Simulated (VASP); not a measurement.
# Be16C (a cell with a defect) in VASP: a series of runs

The runs below take Be16C (a cell with a defect) through single point, with LDA.

Everything below comes from runs of VASP 6.6.1. Logs are shortened: lines on timing, memory, paths and dates and some standing lists are left out, and cuts for length are marked.

### 1 The cell of the first run

The cell holds a defect, 17 atoms: a = 4.580 Å, b = 3.966 Å, c = 7.177 Å, α = 90.00°, β = 90.00°, γ = 90.00°.

### 2 Single point, LDA

Input file INCAR:

```
SYSTEM = Be16C
PREC     = Accurate       ! precision mode
ENCUT    = 520            ! plane-wave cutoff, eV
EDIFF    = 1E-6           ! SCF threshold, eV
ISMEAR   = 0              ! smearing method
SIGMA    = 0.1            ! smearing width, eV
LREAL    = Auto         
LASPH    = .TRUE.         ! aspherical terms in the spheres
NELM     = 60             ! most SCF steps
ALGO     = Normal         ! electronic algorithm
ISIF     = 2              ! what is computed and relaxed
LWAVE    = .FALSE.        ! write WAVECAR
LCHARG   = .FALSE.        ! write CHGCAR
NBANDS   = 32             ! bands
```

Input file KPOINTS:

```
regular mesh
0
G
  5 6 4
  0 0 0
```

Input file POSCAR:

```
Be16C
1.0
   -2.2900000000     -3.9663960000      0.0000000000
    3.4350000000     -1.9831980000      0.0000000000
    0.0000000000      0.0000000000      7.1768600000
Be C
16 1
Direct
    0.7296698529      0.5109520330     -0.0079554528
    0.4991268161      0.3009680160      0.2581554776
    0.7422481912      0.4938106325      0.5069188950
    0.4990588540      0.3355626578      0.7437110691
    0.4991024788      0.0314580256     -0.0082133427
    0.2684920797      0.8214593269      0.2578966738
    0.4990521751     -0.0031088645      0.5062568332
    0.2558783024      0.8386441941      0.7430733758
    0.2685773193      0.5109282094     -0.0079509785
   -0.0008607500      0.3438327643      0.2703887710
    0.2558916532      0.4938124106      0.5069334961
   -0.0009441643      0.3341843338      0.7434855871
   -0.0009023027     -0.0116141101     -0.0202825452
    0.7297298386      0.8214661571      0.2578824741
   -0.0009573766     -0.0017666883      0.5065221202
    0.7422376068      0.8386470390      0.7430777644
   -0.0008708746      0.6660003627      0.1249967818
```

Potentials or basis: VASP PAW LDA potentials, release 64 (Be, C).

Run with:

```
$ cat potpaw_LDA.64/Be/POTCAR potpaw_LDA.64/C/POTCAR > POTCAR
$ mpirun -np 1 vasp_std > vasp.out
```

OUTCAR:

```text
SYSTEM = Be16C
   PREC = Accurate
   ENCUT = 520
   EDIFF = 1E-6
   ISMEAR = 0
   LREAL = Auto
   LASPH = .TRUE.
   NELM = 60
   ISIF = 2

 ion  position               nearest neighbor table
   1  0.730  0.511  0.992-  17 1.68   9 2.11   5 2.18   4 2.19  16 2.21  13 2.26  14 2.27  12 2.28
                             5 2.32   2 2.34
   2  0.499  0.301  0.258-   7 2.15  14 2.18   6 2.18   5 2.19   3 2.24  11 2.24  10 2.30  10 2.30
                            14 2.32   6 2.32   9 2.34   1 2.34
   3  0.742  0.494  0.507-   4 2.13  10 2.15  12 2.16  16 2.18  14 2.21  11 2.23   2 2.24   7 2.26
                             7 2.29  15 2.29  15 2.32  11 2.35
   4  0.499  0.336  0.744-  11 2.13   3 2.13   5 2.15   7 2.17   9 2.19   1 2.19  16 2.26   8 2.26
                             8 2.29  16 2.29  12 2.29  12 2.29
   5  0.499  0.031  0.992-   4 2.15   9 2.18   1 2.18   2 2.19  16 2.24   8 2.24  13 2.30  13 2.30
                             9 2.32   1 2.32  14 2.34   6 2.34
   6  0.268  0.821  0.258-  17 1.68  14 2.11   2 2.18   7 2.19  11 2.21  10 2.26   9 2.27  15 2.28
                             2 2.32   5 2.34
   7  0.499  0.997  0.506-   8 2.13  16 2.13   2 2.15   4 2.17   6 2.19  14 2.19  11 2.26   3 2.26
                            11 2.29   3 2.29  15 2.29  15 2.29
   8  0.256  0.839  0.743-   7 2.13  13 2.15  15 2.16  11 2.18   9 2.21  16 2.23   5 2.24   4 2.26
                             4 2.29  12 2.29  12 2.32  16 2.35
   9  0.269  0.511  0.992-  17 1.68   1 2.11   5 2.18   4 2.19   8 2.21  13 2.26   6 2.27  12 2.28
[... 9 lines left out ...]
  14  0.730  0.821  0.258-  17 1.68   6 2.11   2 2.18   7 2.19   3 2.21  10 2.26   1 2.27  15 2.28
                             2 2.32   5 2.34
  15  0.999  0.998  0.507-  16 2.16   8 2.16  12 2.16  10 2.18  14 2.28   6 2.28   7 2.29   7 2.29
                             3 2.29  11 2.29   3 2.32  11 2.32
  16  0.742  0.839  0.743-   7 2.13  13 2.15  15 2.16   3 2.18   1 2.21   8 2.23   5 2.24   4 2.26
                             4 2.29  12 2.29  12 2.32   8 2.35
  17  0.999  0.666  0.125-  10 1.65  13 1.65   9 1.68   1 1.68   6 1.68  14 1.68

  LATTYP: Found a simple orthorhombic cell.
 ALAT       =     3.9663962620
 B/A-ratio  =     1.1547004875
 C/A-ratio  =     1.8094157835

  Lattice vectors:

 A1 = (  -3.4350000000,   1.9831980000,   0.0000000000)
 A2 = (  -2.2900000000,  -3.9663960000,   0.0000000000)
 A3 = (   0.0000000000,   0.0000000000,   7.1768600000)

Analysis of symmetry for initial positions (statically):
=====================================================================
 Subroutine PRICEL returns:
 Original cell was already a primitive cell.

 Routine SETGRP: Setting up the symmetry group for a
 simple orthorhombic supercell.

 Subroutine GETGRP returns: Found  1 space group operations
 (whereof  1 operations were pure point group operations)
 out of a pool of  8 trial point group operations.

The static configuration has the point symmetry C_1 .

Analysis of symmetry for dynamics (positions and initial velocities):
=====================================================================
 Subroutine PRICEL returns:
 Original cell was already a primitive cell.

 Routine SETGRP: Setting up the symmetry group for a
 simple orthorhombic supercell.

 Subroutine GETGRP returns: Found  1 space group operations
 (whereof  1 operations were pure point group operations)
 out of a pool of  8 trial point group operations.

The dynamic configuration has the point symmetry C_1 .

 Subroutine INISYM returns: Found  1 space group operations
 (whereof  1 operations are pure point group operations),
 and found     1 'primitive' translations

----------------------------------------------------------------------------------------

                                     Primitive cell

  volume of cell :     130.3755

  direct lattice vectors                    reciprocal lattice vectors
    -2.290000000 -3.966396000  0.000000000    -0.109170306 -0.189088533  0.000000000
     3.435000000 -1.983198000  0.000000000     0.218340611 -0.126059022  0.000000000
     0.000000000  0.000000000  7.176860000     0.000000000  0.000000000  0.139336702

  length of vectors
     4.579999697  3.966396262  7.176860000     0.218340626  0.252118027  0.139336702

  position of ions in fractional coordinates (direct lattice)
     0.729669853  0.510952033  0.992044547
     0.499126816  0.300968016  0.258155478
     0.742248191  0.493810633  0.506918895
     0.499058854  0.335562658  0.743711069
     0.499102479  0.031458026  0.991786657
     0.268492080  0.821459327  0.257896674
[... 9 lines left out ...]
     0.742237607  0.838647039  0.743077764
     0.999129125  0.666000363  0.124996782

  ion indices of the primitive-cell ions
   primitive index   ion index
                 1           1
                 2           2
                 3           3
                 4           4
                 5           5
                 6           6
[... 9 lines left out ...]
                16          16
                17          17

----------------------------------------------------------------------------------------

 KPOINTS: regular mesh

Automatic generation of k-mesh.
 Grid dimensions read from file:
 generate k-points for:    5    6    4

 Generating k-lattice:

  Cartesian coordinates                     Fractional coordinates (reciprocal lattice)
    -0.021834061 -0.037817707  0.000000000     0.200000000  0.000000000  0.000000000
     0.036390102 -0.021009837  0.000000000    -0.000000000  0.166666667  0.000000000
     0.000000000  0.000000000  0.034834175     0.000000000  0.000000000  0.250000000

  Length of vectors
     0.043668125  0.042019671  0.034834175

  Shift w.r.t. Gamma in fractional coordinates (k-lattice)
     0.000000000  0.000000000  0.000000000

 Subroutine IBZKPT returns following result:
 ===========================================

 Found     62 irreducible k-points:

 Following reciprocal coordinates:
            Coordinates               Weight
  0.000000  0.000000  0.000000      1.000000
  0.200000  0.000000  0.000000      2.000000
  0.400000  0.000000  0.000000      2.000000
  0.000000  0.166667  0.000000      2.000000
  0.200000  0.166667  0.000000      2.000000
 -0.200000  0.166667  0.000000      2.000000
[... 16 lines left out ...]
  0.000000  0.166667 -0.250000      2.000000
  0.200000  0.166667  0.250000      2.000000
 [... further k-points ...]
   k-points           NKPTS =     62   k-points in BZ     NKDIM =     62   number of bands    NBANDS=     32
   number of dos      NEDOS =    301   number of ions     NIONS =     17
   total plane-waves  NPLWV =  58320
   dimension x,y,z NGX =    36 NGY =   30 NGZ =   54
   dimension x,y,z NGXF=    72 NGYF=   60 NGZF=  108
   ions per type =              16   1
   NGX,Y,Z   is equivalent  to a cutoff of  13.07, 12.57, 12.51 a.u.
   NGXF,Y,Z  is equivalent  to a cutoff of  26.13, 25.15, 25.02 a.u.
 SYSTEM =  Be16C
   PREC   = accura    normal or accurate (medium, high low for compatibility)
   ISTART =      0    job   : 0-new  1-cont  2-samecut
   ICHARG =      2    charge: 1-file 2-atom 10-const
   ISPIN  =      1    spin polarized calculation?
   LNONCOLLINEAR =      F non collinear calculations
   LSORBIT =      F    spin-orbit coupling
   LASPH  =      T    aspherical Exc in radial PAW
   ENCUT  =  520.0 eV  38.22 Ry    6.18 a.u.   8.52  7.37 13.34*2*pi/ulx,y,z
   NELM   =     60;   NELMIN=  2; NELMDL= -5     # of ELM steps
   EDIFF  = 0.1E-05   stopping-criterion for ELM
   LREAL  =      T    real-space projection
   EDIFFG = 0.1E-04   stopping-criterion for IOM
   NSW    =      0    number of steps for IOM
   IBRION =     -1    ionic relax: 0-MD 1-quasi-New 2-CG
   NFREE  =      0    steps in history (QN), initial steepest desc. (CG)
   ISIF   =      2    stress and relaxation
   ISYM   =      2    0-nonsym 1-usesym 2-fastsym
   POTIM  = 0.5000    time-step for ionic-motion
   TEBEG  =    0.0;   TEEND  =   0.0 temperature during run
   PSTRESS=    0.0 pullay stress
   NELECT =      36.0000    total number of electrons
   NUPDOWN=      -1.0000    fix difference up-down
   EMIN   =  10.00;   EMAX   =-10.00  energy-range for DOS
   EFERMI =   0.00;   METHOD = LEGACY
   ISMEAR =     0;   SIGMA  =   0.10  broadening in eV -4-tet -1-fermi 0-gaus
   EFERMI_NEDOS =   21; number of points for ismear=-14 and -15
   IALGO  =     38    algorithm
   IMIX   =      4    mixing-type and parameters
     AMIX     =   0.40;   BMIX     =  1.00
     AMIX_MAG =   1.60;   BMIX_MAG =  1.00
  volume/ion in A,a.u.               =       7.67        51.75
  Fermi-wavevector in a.u.,A,eV,Ry     =   1.066049  2.014540 15.462471  1.136460
  Thomas-Fermi vector in A             =   2.201620
   LORBIT       =      0    0 simple, 1 ext, 2 COOP (PROOUT), +10 PAW based schemes
   GGA     = CA    functional components
   LHFCALC =     F    Hartree Fock is set to
   AEXX    =    0.0000 exact exchange contribution
   IVDW    =     0    specifies the selected vdW correction
   LEPSILON=     F    determine dielectric tensor
   LRPA    =     F    only Hartree local field effects (RPA)
 non-spin polarized calculation
 Gauss-broadening in eV      SIGMA  =   0.10
  energy-cutoff  :      520.00
  volume of cell :      130.38
 maximum number of plane-waves:      3532
 NGX is ok and might be reduce to    36

 number of electron      36.0000000 magnetization

 Free energy of the ion-electron system (eV)
  ---------------------------------------------------
  ext. energy  EPLUGINS =         0.00000000
  ---------------------------------------------------
  free energy    TOTEN  =       -74.15887949 eV

  energy without entropy =      -74.14333997  energy(sigma->0) =      -74.15110973

 E-fermi :   7.1200     XC(G=0): -10.7610

 val. band max:        7.1023809680   @ k =  -0.2000   0.1667  -0.2500
 cond. band min:       7.1268260326   @ k =   0.0000   0.1667   0.0000
 fundamental gap:      0.0244450646
 Fermi energy:         7.1200336511

 k-point     1 :       0.0000    0.0000    0.0000
  band No.  band energies     occupation
      1      -6.7690      2.00000
      2      -3.4150      2.00000
      3      -2.3856      2.00000
      4      -0.4377      2.00000
      5      -0.0452      2.00000
      6       1.1006      2.00000
[... 781 lines left out ...]
     29      12.3443      0.00000
     30      12.6113      0.00000

 [... further k-points ...]

 [bands above 30 left out]

------------------------ aborting loop because EDIFF is reached ----------------------------------------

  FORCE on cell =-STRESS in cart. coord.  units (eV):
  Direction    XX          YY          ZZ          XY          YZ          ZX
  --------------------------------------------------------------------------------------
  -------------------------------------------------------------------------------------
  Total       -0.5725096      1.0094411      8.3056454      1.3683315      1.3276368     -2.2997024
  in kB       -7.0355379     12.4049648    102.0676099     16.8153483     16.3152541    -28.2609131
  external PRESSURE =      35.8123456 kB  Pullay stress =       0.0000000 kB

 VOLUME and BASIS-vectors are now :
 -----------------------------------------------------------------------------
  energy-cutoff  :      520.00
  volume of cell :      130.38
      direct lattice vectors                 reciprocal lattice vectors
    -2.290000000 -3.966396000  0.000000000    -0.109170306 -0.189088533  0.000000000
     3.435000000 -1.983198000  0.000000000     0.218340611 -0.126059022  0.000000000
     0.000000000  0.000000000  7.176860000     0.000000000  0.000000000  0.139336702

 POSITION                                       TOTAL-FORCE (eV/Angst)
 -----------------------------------------------------------------------------------
      0.08418     -3.90748      7.11976        -0.002306      0.003598      0.003847
     -0.10918     -2.57661      1.85275        -0.006772      0.003881      0.004920
     -0.00351     -3.92337      3.63809         0.000149     -0.000548      0.002067
      0.00981     -2.64495      5.33751         0.003498     -0.002832      0.011447
     -1.03489     -2.04203      7.11791         0.006901     -0.004229     -0.004173
      2.20687     -2.69406      1.85089         0.002369     -0.003844     -0.002775
[... 9 lines left out ...]
      1.18103     -4.60721      5.33297        -0.000751     -0.000269     -0.001219
     -0.00029     -5.28375      0.89708         0.000535      0.002690     -0.005593
 -----------------------------------------------------------------------------------
    total drift:                               -0.000698      0.002513     -0.006150

  FREE ENERGIE OF THE ION-ELECTRON SYSTEM (eV)
  ---------------------------------------------------
  free  energy   TOTEN  =       -74.1588794909 eV

  energy  without entropy=      -74.1433399745  energy(sigma->0) =      -74.15110973
```

Run time: 2.8 min. Hardware: 1 thread of Intel Xeon 6975P-C (Granite Rapids), shared host; peak memory 0.28 GiB.

Results:

```yaml
Free_energy: -74.1589 eV
Pressure: 3.6 GPa
Largest_force: 0.013 eV/Å
Band_gap_on_the_k_mesh: zero (bands 18 and 19 overlap by 1.08 eV)
```

Forces in eV/Å, atoms in the order of the input:
```
Be  -0.002  0.004  0.004
Be  -0.007  0.004  0.005
Be   0.000 -0.001  0.002
Be   0.003 -0.003  0.011
Be   0.007 -0.004 -0.004
Be   0.002 -0.004 -0.003
Be  -0.005  0.002 -0.011
Be  -0.001  0.000 -0.001
Be  -0.003  0.001  0.004
Be   0.011 -0.006 -0.004
Be   0.000  0.000  0.002
Be  -0.007  0.003  0.005
Be  -0.010  0.006  0.003
Be   0.004  0.000 -0.003
Be   0.006 -0.004 -0.004
Be  -0.001  0.000 -0.001
C    0.001  0.003 -0.006
```

Stress tensor (GPa, compression positive):
```
-0.70  1.68 -2.83
 1.68  1.24  1.63
-2.83  1.63 10.21
```

### 3 Single point, LDA

Input file INCAR:

```
ALGO = Normal
EDIFF = 1E-7
ENCUT = 520
ISIF = 2
ISMEAR = 0
LASPH = True
LCHARG = False
LREAL = Auto
LWAVE = False
NBANDS = 32
NELM = 100
PREC = Accurate
SIGMA = 0.1
```

Input file KPOINTS:

```
k-points
0
Gamma
  5 6 4
```

Input file POSCAR:

```
Be16C
1.0
   -2.2900000000     -3.9663960000      0.0000000000
    3.4350000000     -1.9831980000      0.0000000000
    0.0000000000      0.0000000000      7.1768600000
Be C
16 1
Direct
    0.7310127608      0.5110525109      0.0073507855
    0.5007039905      0.3365639970      0.2559437190
    0.7437948183      0.4946935979      0.4929472281
    0.4997340497      0.3011264282      0.7415457239
    0.5001423704      0.0320969393      0.0079981355
    0.2574335124      0.8395538434      0.2566820583
    0.5007887877     -0.0021918653      0.4935595523
    0.2693407842      0.8224193090      0.7419292057
    0.2697824730      0.5111561810      0.0074316785
    0.0008129345      0.3351532910      0.2563430129
    0.2573884732      0.4948150610      0.4930556134
   -0.0006628748      0.3456547709      0.7296546500
    0.0002020583     -0.0115264319      0.0205681389
    0.7439747494      0.8395782205      0.2567873447
    0.0008453310     -0.0006052817      0.4934901544
    0.7297013932      0.8221717869      0.7420841267
    0.0001117882      0.6676844218     -0.1252157279
```

Potentials or basis: VASP PAW LDA potentials, release 64 (Be, C).

Run with:

```
$ cat potpaw_LDA.64/Be/POTCAR potpaw_LDA.64/C/POTCAR > POTCAR
$ mpirun -np 1 vasp_std > vasp.out
```

It took 2.6 min on 1 thread of Intel Xeon 6975P-C (Granite Rapids), shared host; peak memory 0.29 GiB.

It converged, with:

```yaml
Free_energy: -74.1586 eV
Pressure: 3.6 GPa
Largest_force: 0.031 eV/Å
Band_gap_on_the_k_mesh: zero (bands 18 and 19 overlap by 1.09 eV)
```

Forces on the atoms (eV/Å):
```
Be   0.004  0.001  0.012
Be   0.001  0.001 -0.004
Be   0.005  0.008 -0.010
Be   0.009 -0.007 -0.004
Be  -0.001 -0.003  0.002
Be  -0.006  0.002  0.010
Be  -0.003  0.013  0.006
Be  -0.001 -0.016 -0.006
Be   0.017  0.004 -0.005
Be  -0.006  0.010 -0.006
Be  -0.001  0.006 -0.011
Be  -0.021 -0.009 -0.003
Be   0.017 -0.017  0.001
Be  -0.002  0.012  0.007
Be   0.007  0.006  0.001
Be  -0.019 -0.024  0.005
C    0.002  0.014  0.005
```

Stress tensor (GPa, compression positive):
```
-0.65  1.64  2.84
 1.64  1.30 -1.65
 2.84 -1.65 10.21
```

Levels at points of the mesh, in eV from the Fermi level:
```
           k point  band 15  band 16  band 17  band 18  band 19  band 20  band 21  band 22
(0.00, 0.00, 0.00)    -2.25    -1.24    -1.01     0.02     0.49     0.68     1.62     1.67
(0.00, 0.50, 0.00)    -3.22    -2.60    -1.90    -1.05     0.46     0.47     0.98     1.25
(0.00, 0.00, 0.50)    -2.30    -1.85    -0.91     0.02     0.25     0.76     1.84     1.99
(0.00, 0.50, 0.50)    -3.48    -3.32    -1.65    -0.69     0.99     1.05     2.17     2.52
```

### 4 Single point, LDA

Input file INCAR:

```
SYSTEM = Be16C
PREC = Accurate ; ENCUT = 520
EDIFF = 1E-6 ; ISMEAR = 0
SIGMA = 0.1 ; LREAL = Auto
LASPH = .True. ; NELM = 60
ALGO = Normal ; ISIF = 2
LWAVE = .False. ; LCHARG = .False.
GGA = CA ; NBANDS = 32
```

Input file KPOINTS:

```
regular mesh
0
Gamma
  5 6 4
  0 0 0
```

Input file POSCAR:

```
Be16C
1.0
   -2.2900000000     -3.9663960000      0.0000000000
    3.4350000000     -1.9831980000      0.0000000000
    0.0000000000      0.0000000000      7.1768600000
Be C
16 1
Direct
    0.7296699513      0.5109520199     -0.0079554290
    0.4991268289      0.3009681043      0.2581555165
    0.7422483008      0.4938106576      0.5069189033
    0.4990588047      0.3355626384      0.7437110380
    0.4991025212      0.0314581582     -0.0082133412
    0.2684919949      0.8214592921      0.2578966289
    0.4990521173     -0.0031087777      0.5062567752
    0.2558783254      0.8386440656      0.7430734332
    0.2685773925      0.5109281598     -0.0079509702
   -0.0008608577      0.3438327906      0.2703887215
    0.2558915469      0.4938124141      0.5069335336
   -0.0009440861      0.3341842919      0.7434855912
   -0.0009023297     -0.0116140713     -0.0202825470
    0.7297299144      0.8214662311      0.2578824165
   -0.0009573913     -0.0017666451      0.5065220723
    0.7422375804      0.8386468876      0.7430777527
   -0.0008709908      0.6660004166      0.1249967256
```

Run with:

```
$ cat potpaw_LDA.64/Be/POTCAR potpaw_LDA.64/C/POTCAR > POTCAR
$ mpirun -np 1 vasp_std > vasp.out
```

Run time: 2.4 min. Hardware: 1 thread of Intel Xeon 6975P-C (Granite Rapids), shared host; peak memory 0.29 GiB.

The run converged. Its results:

```
Free energy            : -74.1589 eV
Pressure               : 3.6 GPa
Largest force          : 0.013 eV/Å
Band gap on the k mesh : zero (bands 18 and 19 overlap by 1.08 eV)
```

Forces in eV/Å, atoms in the order of the input:
```
Be  -0.002  0.004  0.004
Be  -0.007  0.004  0.005
Be   0.000 -0.001  0.002
Be   0.003 -0.003  0.011
Be   0.007 -0.004 -0.004
Be   0.002 -0.004 -0.003
Be  -0.005  0.002 -0.011
Be  -0.001  0.000 -0.001
Be  -0.003  0.001  0.004
Be   0.011 -0.006 -0.004
Be   0.000  0.000  0.002
Be  -0.007  0.003  0.005
Be  -0.010  0.006  0.003
Be   0.004  0.000 -0.003
Be   0.006 -0.004 -0.004
Be  -0.001  0.000 -0.001
C    0.001  0.003 -0.006
```

Stress tensor (GPa, compression positive):
```
-0.70  1.68 -2.83
 1.68  1.24  1.63
-2.83  1.63 10.21
```

Levels at points of the mesh, in eV from the Fermi level:
```tsv
k point	band 15	band 16	band 17	band 18	band 19	band 20	band 21	band 22
(0.00, 0.00, 0.00)	-2.25	-1.23	-1.01	0.03	0.49	0.68	1.62	1.67
(0.00, 0.50, 0.00)	-3.22	-2.60	-1.90	-1.05	0.46	0.47	0.98	1.25
(0.00, 0.00, 0.50)	-2.30	-1.85	-0.90	0.02	0.25	0.76	1.84	1.99
(0.00, 0.50, 0.50)	-3.48	-3.32	-1.65	-0.70	0.99	1.05	2.17	2.52
```

The gap in the log of VASP goes by the Fermi energy; the results here count the filled bands.